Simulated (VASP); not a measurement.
# TaTeSe: single point with PBE+D3(BJ)

System: TaTeSe, a slab with vacuum.

```
Ta Se Te
1.0
     3.45500    0.00000    0.00000
    -1.72750    2.99212    0.00000
     0.00000    0.00000   32.00000
Ta Se Te
1 1 1
Direct
  0.00000 0.00000 0.50308
  0.33333 0.66667 0.55217
  0.66667 0.33333 0.44467
```

* Program: VASP 6.6.1
* Task: single point
* Functional: PBE
* Dispersion: D3(BJ)
* Potentials or basis: VASP PAW PBE potentials, release 64 (Ta_pv, Se, Te)
* Cutoff: 400 eV
* k mesh: 15 × 15 × 1
* Occupations: gaussian, width 0.1 eV
* Spin: no spin polarisation
* Dipole correction: yes
* Further INCAR settings: ALGO = Normal; EDIFF = 1e-06; NBANDS = 18; NELMDL = -8

```json
{"Largest force": "1.098 eV/Å", "Band gap on the k mesh": "zero (an odd number of electrons rules out a gap without spin polarisation)", "Dispersion energy per atom": "-0.362 eV"}
```

Forces on the atoms (eV/Å):
```
Ta   0.000  0.000 -0.059
Se   0.000  0.000  1.098
Te   0.000  0.000 -1.039
```

Levels at points of the mesh, in eV from the Fermi level:
```tsv
k point	band 8	band 9	band 10	band 11	band 12	band 13	band 14	band 15
(0.00, 0.00, 0.00)	-2.87	-2.76	-0.03	0.25	0.25	0.95	0.95	3.50
```

Wall time 4.7 min on 1 thread of Intel Xeon 8481C (shared host), peak memory 0.43 GiB.

Caveat: spin-orbit coupling is left out, which moves the levels of the heavy elements; an odd number of electrons without spin polarisation forces a metal; a magnetic or distorted state may lie lower.
